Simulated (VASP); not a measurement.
# BaTe (P6_3/mmc) in VASP: settings compared

Aim: see how the results for BaTe move with the level of theory and the settings. Levels: LDA, r2SCAN. Tasks: single point.

All numbers are computed with VASP 6.6.1; they aren't measurements. Logs are shortened: lines on timing, memory, paths and dates and some standing lists are left out, and cuts for length are marked.

### Step 1. The cell of the first run

It takes space group P6_3/mmc (No. 194, hexagonal). Conventional cell: a = 4.895 Å, b = 4.895 Å, c = 8.584 Å, α = 90.00°, β = 90.00°, γ = 120.00°. Within 4.7 Å of Ba (site symmetry -3m) lie 6 Te at 3.55 Å and 2 Ba at 4.29 Å. Within 4.7 Å of Te (site symmetry -6m2) lie 6 Ba at 3.55 Å.

### Step 2. Single point, LDA

INCAR

```
SYSTEM = BaTe
ALGO = Normal ; EDIFF = 1E-6
ENCUT = 500 ; GGA_COMPAT = .False.
ISIF = 2 ; ISMEAR = 0
LASPH = .True. ; LCHARG = .False.
LREAL = .False. ; LWAVE = .False.
NBANDS = 24 ; NELM = 120
PREC = Accurate ; SIGMA = 0.01
```

KPOINTS

```
k-points
0
Gamma
  6 6 2
  0 0 0
```

POSCAR

```
BaTe
1.0
    4.8953716053      0.0000000000      0.0000000000
   -2.4476858027      4.2395161711      0.0000000000
    0.0000000000      0.0000000000      8.5840688924
Ba Te
2 2
Direct
    0.0000000000      0.0000000000      0.0000000000
    0.0000000000      0.0000000000      0.5000000000
    0.3333333333      0.6666666667      0.2500000000
    0.6666666667      0.3333333333      0.7500000000
```

Potentials or basis: VASP PAW LDA potentials, release 64 (Ba_sv, Te).

Command:

```sh
$ cat potpaw_LDA.64/Ba_sv/POTCAR potpaw_LDA.64/Te/POTCAR > POTCAR
$ mpirun -np 1 vasp_std > vasp.out
```

OUTCAR:

```text
SYSTEM = BaTe
   EDIFF = 1E-6
   ENCUT = 500
   ISIF = 2
   ISMEAR = 0
   LASPH = .True.
   LREAL = .False.
   NELM = 120
   PREC = Accurate

 ion  position               nearest neighbor table
   1  0.000  0.000  0.000-   3 3.55   4 3.55   3 3.55   4 3.55   4 3.55   3 3.55   2 4.29   2 4.29

   2  0.000  0.000  0.500-   3 3.55   4 3.55   3 3.55   4 3.55   4 3.55   3 3.55   1 4.29   1 4.29

   3  0.333  0.667  0.250-   1 3.55   2 3.55   1 3.55   2 3.55   1 3.55   2 3.55
   4  0.667  0.333  0.750-   1 3.55   2 3.55   1 3.55   2 3.55   1 3.55   2 3.55

  LATTYP: Found a hexagonal cell.
 ALAT       =     4.8953716053
 C/A-ratio  =     1.7535071052

  Lattice vectors:

 A1 = (   4.8953716053,   0.0000000000,   0.0000000000)
 A2 = (  -2.4476858027,   4.2395161711,   0.0000000000)
 A3 = (   0.0000000000,   0.0000000000,   8.5840688924)

Analysis of symmetry for initial positions (statically):
=====================================================================
 Subroutine PRICEL returns:
 Original cell was already a primitive cell.

 Routine SETGRP: Setting up the symmetry group for a
 hexagonal supercell.

 Subroutine GETGRP returns: Found 24 space group operations
 (whereof 12 operations were pure point group operations)
 out of a pool of 24 trial point group operations.

The static configuration has the point symmetry D_3d.
 The point group associated with its full space group is D_6h.

Analysis of symmetry for dynamics (positions and initial velocities):
=====================================================================
 Subroutine PRICEL returns:
 Original cell was already a primitive cell.

 Routine SETGRP: Setting up the symmetry group for a
 hexagonal supercell.

 Subroutine GETGRP returns: Found 24 space group operations
 (whereof 12 operations were pure point group operations)
 out of a pool of 24 trial point group operations.

The dynamic configuration has the point symmetry D_3d.
 The point group associated with its full space group is D_6h.

 Subroutine INISYM returns: Found 24 space group operations
 (whereof 12 operations are pure point group operations),
 and found     1 'primitive' translations

----------------------------------------------------------------------------------------

                                     Primitive cell

  volume of cell :     178.1538

  direct lattice vectors                    reciprocal lattice vectors
     4.895371605  0.000000000  0.000000000     0.204274584  0.117937986  0.000000000
    -2.447685803  4.239516171  0.000000000     0.000000000  0.235875973  0.000000000
     0.000000000  0.000000000  8.584068892     0.000000000  0.000000000  0.116494871

  length of vectors
     4.895371605  4.895371605  8.584068892     0.235875973  0.235875973  0.116494871

  position of ions in fractional coordinates (direct lattice)
     0.000000000  0.000000000  0.000000000
     0.000000000  0.000000000  0.500000000
     0.333333333  0.666666667  0.250000000
     0.666666667  0.333333333  0.750000000

  ion indices of the primitive-cell ions
   primitive index   ion index
                 1           1
                 2           2
                 3           3
                 4           4

----------------------------------------------------------------------------------------

 KPOINTS: k-points

Automatic generation of k-mesh.
 Grid dimensions read from file:
 generate k-points for:    6    6    2

 Generating k-lattice:

  Cartesian coordinates                     Fractional coordinates (reciprocal lattice)
     0.034045764  0.019656331  0.000000000     0.166666667  0.000000000  0.000000000
     0.000000000  0.039312662  0.000000000     0.000000000  0.166666667  0.000000000
     0.000000000  0.000000000  0.058247436     0.000000000  0.000000000  0.500000000

  Length of vectors
     0.039312662  0.039312662  0.058247436

  Shift w.r.t. Gamma in fractional coordinates (k-lattice)
     0.000000000  0.000000000  0.000000000

 Subroutine IBZKPT returns following result:
 ===========================================

 Found     14 irreducible k-points:

 Following reciprocal coordinates:
            Coordinates               Weight
  0.000000  0.000000  0.000000      1.000000
  0.166667 -0.000000  0.000000      6.000000
  0.333333  0.000000  0.000000      6.000000
  0.500000  0.000000  0.000000      3.000000
  0.166667  0.166667  0.000000      6.000000
  0.333333  0.166667  0.000000     12.000000
  0.333333  0.333333  0.000000      2.000000
  0.000000  0.000000  0.500000      1.000000
  0.166667 -0.000000  0.500000      6.000000
  0.333333  0.000000  0.500000      6.000000
  0.500000  0.000000  0.500000      3.000000
  0.166667  0.166667  0.500000      6.000000
  0.333333  0.166667  0.500000     12.000000
  0.333333  0.333333  0.500000      2.000000
   k-points           NKPTS =     14   k-points in BZ     NKDIM =     14   number of bands    NBANDS=     24
   number of dos      NEDOS =    301   number of ions     NIONS =      4
   total plane-waves  NPLWV =  82944
   dimension x,y,z NGX =    36 NGY =   36 NGZ =   64
   dimension x,y,z NGXF=    72 NGYF=   72 NGZF=  128
   ions per type =               2   2
   NGX,Y,Z   is equivalent  to a cutoff of  12.23, 12.23, 12.39 a.u.
   NGXF,Y,Z  is equivalent  to a cutoff of  24.45, 24.45, 24.79 a.u.
 SYSTEM =  BaTe
   PREC   = accura    normal or accurate (medium, high low for compatibility)
   ISTART =      0    job   : 0-new  1-cont  2-samecut
   ICHARG =      2    charge: 1-file 2-atom 10-const
   ISPIN  =      1    spin polarized calculation?
   LNONCOLLINEAR =      F non collinear calculations
   LSORBIT =      F    spin-orbit coupling
   LASPH  =      T    aspherical Exc in radial PAW
   ENCUT  =  500.0 eV  36.75 Ry    6.06 a.u.   8.93  8.93 15.65*2*pi/ulx,y,z
   NELM   =    120;   NELMIN=  2; NELMDL= -5     # of ELM steps
   EDIFF  = 0.1E-05   stopping-criterion for ELM
   LREAL  =      F    real-space projection
   EDIFFG = 0.1E-04   stopping-criterion for IOM
   NSW    =      0    number of steps for IOM
   IBRION =     -1    ionic relax: 0-MD 1-quasi-New 2-CG
   NFREE  =      0    steps in history (QN), initial steepest desc. (CG)
   ISIF   =      2    stress and relaxation
   ISYM   =      2    0-nonsym 1-usesym 2-fastsym
   POTIM  = 0.5000    time-step for ionic-motion
   TEBEG  =    0.0;   TEEND  =   0.0 temperature during run
   PSTRESS=    0.0 pullay stress
   NELECT =      32.0000    total number of electrons
   NUPDOWN=      -1.0000    fix difference up-down
   EMIN   =  10.00;   EMAX   =-10.00  energy-range for DOS
   EFERMI =   0.00;   METHOD = LEGACY
   ISMEAR =     0;   SIGMA  =   0.01  broadening in eV -4-tet -1-fermi 0-gaus
   EFERMI_NEDOS =   21; number of points for ismear=-14 and -15
   IALGO  =     38    algorithm
   IMIX   =      4    mixing-type and parameters
     AMIX     =   0.40;   BMIX     =  1.00
     AMIX_MAG =   1.60;   BMIX_MAG =  1.00
  volume/ion in A,a.u.               =      44.54       300.56
  Fermi-wavevector in a.u.,A,eV,Ry     =   0.923690  1.745522 11.608545  0.853204
  Thomas-Fermi vector in A             =   2.049355
   LORBIT       =      0    0 simple, 1 ext, 2 COOP (PROOUT), +10 PAW based schemes
   GGA     = CA    functional components
   LHFCALC =     F    Hartree Fock is set to
   AEXX    =    0.0000 exact exchange contribution
   IVDW    =     0    specifies the selected vdW correction
   LEPSILON=     F    determine dielectric tensor
   LRPA    =     F    only Hartree local field effects (RPA)
 non-spin polarized calculation
 Gauss-broadening in eV      SIGMA  =   0.01
  energy-cutoff  :      500.00
  volume of cell :      178.15
 maximum number of plane-waves:      4548
 NGX is ok and might be reduce to    36

 number of electron      32.0000001 magnetization

 Free energy of the ion-electron system (eV)
  ---------------------------------------------------
  ext. energy  EPLUGINS =         0.00000000
  ---------------------------------------------------
  free energy    TOTEN  =       -18.81746066 eV

  energy without entropy =      -18.81746066  energy(sigma->0) =      -18.81746066

 E-fermi :   2.0779     XC(G=0):  -8.3804

 val. band max:        1.9577002336   @ k =   0.0000   0.0000   0.0000
 cond. band min:       3.4897876533   @ k =   0.5000   0.0000   0.0000
 fundamental gap:      1.5320874197
 Fermi energy:         2.0779304538

 k-point     1 :       0.0000    0.0000    0.0000
  band No.  band energies     occupation
      1     -25.2790      2.00000
      2     -25.2538      2.00000
      3     -10.9208      2.00000
      4     -10.4439      2.00000
      5     -10.4439      2.00000
      6     -10.3935      2.00000
[... 16 lines left out ...]
     23       6.0234      0.00000
     24       6.9865      0.00000

 k-point     2 :       0.1667   -0.0000    0.0000
  band No.  band energies     occupation
      1     -25.2765      2.00000
      2     -25.2515      2.00000
      3     -10.8778      2.00000
      4     -10.5352      2.00000
      5     -10.4564      2.00000
      6     -10.4404      2.00000
[... 16 lines left out ...]
     23       6.8535      0.00000
     24       6.8804      0.00000

 k-point     3 :       0.3333    0.0000    0.0000
  band No.  band energies     occupation
      1     -25.2713      2.00000
      2     -25.2470      2.00000
      3     -10.7988      2.00000
      4     -10.6846      2.00000
      5     -10.5315      2.00000
      6     -10.4813      2.00000
[... 16 lines left out ...]
     23       6.8266      0.00000
     24       7.0056      0.00000

 k-point     4 :       0.5000    0.0000    0.0000
  band No.  band energies     occupation
      1     -25.2688      2.00000
      2     -25.2447      2.00000
      3     -10.8070      2.00000
      4     -10.7005      2.00000
      5     -10.5757      2.00000
      6     -10.4937      2.00000
[... 16 lines left out ...]
     23       6.7695      0.00000
     24       7.3568      0.00000

 k-point     5 :       0.1667    0.1667    0.0000
  band No.  band energies     occupation
      1     -25.2726      2.00000
      2     -25.2481      2.00000
      3     -10.8111      2.00000
      4     -10.6437      2.00000
      5     -10.4999      2.00000
      6     -10.4916      2.00000
[... 16 lines left out ...]
     23       6.5953      0.00000
     24       7.0322      0.00000

 k-point     6 :       0.3333    0.1667    0.0000
  band No.  band energies     occupation
      1     -25.2688      2.00000
      2     -25.2447      2.00000
      3     -10.7634      2.00000
      4     -10.7043      2.00000
      5     -10.5518      2.00000
      6     -10.5431      2.00000
[... 16 lines left out ...]
     23       6.7415      0.00000
     24       7.1616      0.00000

 k-point     7 :       0.3333    0.3333    0.0000
  band No.  band energies     occupation
      1     -25.2675      2.00000
      2     -25.2436      2.00000
      3     -10.7118      2.00000
      4     -10.6631      2.00000
      5     -10.6631      2.00000
      6     -10.5181      2.00000
[... 16 lines left out ...]
     23       7.2343      0.00000
     24       7.2343      0.00000

 k-point     8 :       0.0000    0.0000    0.5000
  band No.  band energies     occupation
      1     -25.2664      2.00000
      2     -25.2664      2.00000
      3     -10.6592      2.00000
      4     -10.6592      2.00000
      5     -10.4188      2.00000
      6     -10.4188      2.00000
[... 16 lines left out ...]
     23       6.0754      0.00000
     24       6.0754      0.00000

 k-point     9 :       0.1667   -0.0000    0.5000
  band No.  band energies     occupation
      1     -25.2640      2.00000
      2     -25.2640      2.00000
      3     -10.6407      2.00000
      4     -10.6407      2.00000
      5     -10.4753      2.00000
      6     -10.4753      2.00000
[... 16 lines left out ...]
     23       5.6888      0.00000
     24       5.6888      0.00000

 k-point    10 :       0.3333    0.0000    0.5000
  band No.  band energies     occupation
      1     -25.2592      2.00000
      2     -25.2592      2.00000
      3     -10.6460      2.00000
      4     -10.6460      2.00000
      5     -10.5376      2.00000
      6     -10.5376      2.00000
[... 16 lines left out ...]
     23       6.5103      0.00000
     24       6.5103      0.00000

 k-point    11 :       0.5000    0.0000    0.5000
  band No.  band energies     occupation
      1     -25.2568      2.00000
      2     -25.2568      2.00000
      3     -10.6854      2.00000
      4     -10.6854      2.00000
      5     -10.5282      2.00000
      6     -10.5282      2.00000
[... 16 lines left out ...]
     23       6.9943      0.00000
     24       6.9957      0.00000

 k-point    12 :       0.1667    0.1667    0.5000
  band No.  band energies     occupation
      1     -25.2604      2.00000
      2     -25.2604      2.00000
      3     -10.6282      2.00000
      4     -10.6282      2.00000
      5     -10.5289      2.00000
      6     -10.5289      2.00000
[... 16 lines left out ...]
     23       6.4830      0.00000
     24       6.4830      0.00000

 k-point    13 :       0.3333    0.1667    0.5000
  band No.  band energies     occupation
      1     -25.2568      2.00000
      2     -25.2568      2.00000
      3     -10.6559      2.00000
      4     -10.6559      2.00000
      5     -10.5294      2.00000
      6     -10.5294      2.00000
[... 16 lines left out ...]
     23       7.0070      0.00000
     24       7.0070      0.00000

 k-point    14 :       0.3333    0.3333    0.5000
  band No.  band energies     occupation
      1     -25.2556      2.00000
      2     -25.2556      2.00000
      3     -10.6287      2.00000
      4     -10.6287      2.00000
      5     -10.5553      2.00000
      6     -10.5553      2.00000
[... 16 lines left out ...]
     23       6.6468      0.00000
     24       6.6468      0.00000

------------------------ aborting loop because EDIFF is reached ----------------------------------------

  FORCE on cell =-STRESS in cart. coord.  units (eV):
  Direction    XX          YY          ZZ          XY          YZ          ZX
  --------------------------------------------------------------------------------------
  -------------------------------------------------------------------------------------
  Total       -2.1863369     -2.1863369     -2.3543901      0.0000000      0.0000000     -0.0000000
  in kB      -19.6622182    -19.6622182    -21.1735580      0.0000000      0.0000000     -0.0000000
  external PRESSURE =     -20.1659981 kB  Pullay stress =       0.0000000 kB

 VOLUME and BASIS-vectors are now :
 -----------------------------------------------------------------------------
  energy-cutoff  :      500.00
  volume of cell :      178.15
      direct lattice vectors                 reciprocal lattice vectors
     4.895371605  0.000000000  0.000000000     0.204274584  0.117937986  0.000000000
    -2.447685803  4.239516171  0.000000000     0.000000000  0.235875973  0.000000000
     0.000000000  0.000000000  8.584068892     0.000000000  0.000000000  0.116494871

 POSITION                                       TOTAL-FORCE (eV/Angst)
 -----------------------------------------------------------------------------------
      0.00000      0.00000      0.00000        -0.000000      0.000000     -0.000000
      0.00000      0.00000      4.29203        -0.000000      0.000000     -0.000000
     -0.00000      2.82634      2.14602        -0.000000      0.000000      0.000000
      2.44769      1.41317      6.43805         0.000000     -0.000000      0.000000
 -----------------------------------------------------------------------------------
    total drift:                               -0.000000      0.000000     -0.000000

  FREE ENERGIE OF THE ION-ELECTRON SYSTEM (eV)
  ---------------------------------------------------
  free  energy   TOTEN  =       -18.8174606599 eV

  energy  without entropy=      -18.8174606599  energy(sigma->0) =      -18.81746066
```

Wall time 1.8 min (1 thread of Intel Xeon 8259CL, shared host); peak memory 0.24 GiB.

What came out:

| Property | Result |
| --- | --- |
| Free energy | -18.8175 eV |
| Pressure | -2.0 GPa |
| Band gap on the k mesh | 1.53 eV (least direct gap 1.58 eV) |

Caveat: spin-orbit coupling is left out, which moves the levels of the heavy elements.

### Step 3. Single point, r2SCAN

POSCAR is that of step 2.

INCAR.step1

```
PREC = Accurate ; ENCUT = 550
ISMEAR = 0 ; SIGMA = 0.01
LREAL = F ; LASPH = T
NELM = 120 ; NBANDS = 24
GGA = PE ; ALGO = Normal
EDIFF = 1E-5 ; LWAVE = T
LCHARG = F ; GGA_COMPAT = F
```

INCAR.step2

```
PREC = Accurate ; ENCUT = 550
EDIFF = 1E-6 ; ISMEAR = 0
SIGMA = 0.01 ; LREAL = F
LASPH = T ; NELM = 120
ALGO = Normal ; ISIF = 2
LWAVE = F ; LCHARG = F
METAGGA = R2SCAN ; LMIXTAU = T
NBANDS = 24 ; ISTART = 1
GGA_COMPAT = F
```

KPOINTS

```
regular mesh
0
Gamma
  12 12 4
```

Potentials or basis: VASP PAW PBE potentials, release 64 (Ba_sv, Te).

Command:

```sh
$ cat potpaw_PBE.64/Ba_sv/POTCAR potpaw_PBE.64/Te/POTCAR > POTCAR
$ cp INCAR.step1 INCAR
$ mpirun -np 1 vasp_std > vasp.out
$ cp INCAR.step2 INCAR
$ mpirun -np 1 vasp_std > vasp.out
```

It took 38 min on 1 thread of Intel Xeon 8259CL, shared host; peak memory 0.54 GiB.

Results (log left out):

| Quantity | Value |
| --- | --- |
| Free energy | -111.7411 eV |
| Pressure | 0.3 GPa |
| Band gap on the k mesh | 2.05 eV (least direct gap 2.10 eV) |

Levels at points of the mesh, in eV from the valence-band top:
| k point | band 14 | band 15 | band 16 | band 17 | band 18 | band 19 |
| --- | --- | --- | --- | --- | --- | --- |
| (0.00, 0.00, 0.00) | -0.25 | 0.00 | 0.00 | 2.10 | 3.39 | 3.48 |
| (0.50, 0.00, 0.00) | -1.08 | -0.78 | -0.37 | 2.05 | 3.40 | 4.95 |
| (0.00, 0.00, 0.50) | -0.56 | -0.56 | -0.56 | 3.42 | 3.42 | 4.01 |
| (0.50, 0.00, 0.50) | -1.00 | -0.76 | -0.76 | 2.86 | 2.86 | 4.69 |

Caveat: the PAW data sets were made with another functional, which shifts forces and pressure a little; spin-orbit coupling is left out, which moves the levels of the heavy elements.
